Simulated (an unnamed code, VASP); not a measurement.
# Na in VASP and in the unnamed code

The input INCAR:

```
SYSTEM = Na
PREC = Accurate
ENCUT = 520
EDIFF = 1E-6
ISMEAR = -1
SIGMA = 0.1
LREAL = .False.
LASPH = .True.
NELM = 100
ALGO = Normal
ISIF = 2
LWAVE = .False.
LCHARG = .False.
GGA = PE
NBANDS = 22
```

The input KPOINTS:

```
regular mesh
0
Gamma
  11 11 3
  0 0 0
```

The input POSCAR:

```
Na
1.0
    3.8936377506      0.0000000000      0.0000000000
   -1.9468188753      3.3719892052      0.0000000000
    0.0000000000      0.0000000000     12.6486337126
Na
4
Direct
    0.0000000000      0.0000000000      1.0000000000
    0.0000000000      0.0000000000      0.5000000000
    0.3333333333      0.6666666667      0.2500000000
    0.6666666667      0.3333333333      0.7500000000
```

Input for the unnamed code:

```yaml
crystal:
  lattice:
    - [3.8936377506, 0.0, 0.0]
    - [-1.9468188753, 3.3719892052, 0.0]
    - [0.0, 0.0, 12.6486337126]
  atoms:
    - { symbol: Na, position: [0.0, 0.0, 1.0] }
    - { symbol: Na, position: [0.0, 0.0, 0.5] }
    - { symbol: Na, position: [0.3333333333, 0.6666666667, 0.25] }
    - { symbol: Na, position: [0.6666666667, 0.3333333333, 0.75] }
hamiltonian:
  xc: pbe
  pseudopotentials:
    kind: paw
    paw:
      Na: "pseudopotentials/Na.paw"
basis:
  ecutwfc: 420
  fft_grid_basis: typed
kpoints:
  mp_grid: { grid: [11, 11, 3], shift: [0, 0, 0] }
magnetization:
  spin_polarized: false
scf:
  occupations: { method: fermi_dirac, width: 0.1 }
  lower_state_search: "off"
output:
  stress: true
```

Alike in both runs: task single point; functional PBE; k mesh 11 × 11 × 3; occupations fermi-dirac, width 0.1 eV; no spin polarisation.

```csv
,VASP,unnamed code
version,VASP 6.6.1,unnamed code
potentials or method,"VASP PAW PBE potentials, release 64 (Na_pv)","plane waves (420 eV) with PAW, scalar-relativistic"
plane-wave cutoff (eV),520,420
valence electrons in the cell,28,36
```

VASP gave:

```
pressure (GPa)                                                : -0.7
traceless stress, the component that is largest in VASP (GPa) : 0.10
```

Question: What did the unnamed code give for the same quantities?

Answer: Pressure (GPa): -0.7; traceless stress, the component that is largest in VASP (GPa): 0.11.

The functional is the same, so the differences come from potentials, cutoffs and numerics. VASP's potentials hold 28 valence electrons a cell and the unnamed code's 36, so a difference there can come from the potentials and not from the codes.

How long it took:

|  | VASP | unnamed code |
| --- | --- | --- |
| wall time | not given | 6.9 s |
| run on | 1 core | 1 thread |
| processor | Intel Xeon 6975P-C (Granite Rapids) | Intel Xeon Platinum 8259CL (Skylake/Cascade Lake) |
| launch command | `mpirun -np 1 vasp_std > vasp.out` | `dft run input.yaml --threads 1 --pin off --max-ram 3584MiB --backend cpu --events-out ev --progress --plain --runs-dir out` |

Each run was timed once on a host shared with other jobs, which can slow it. A time includes anything else that the run computed. The unnamed code was a development build.
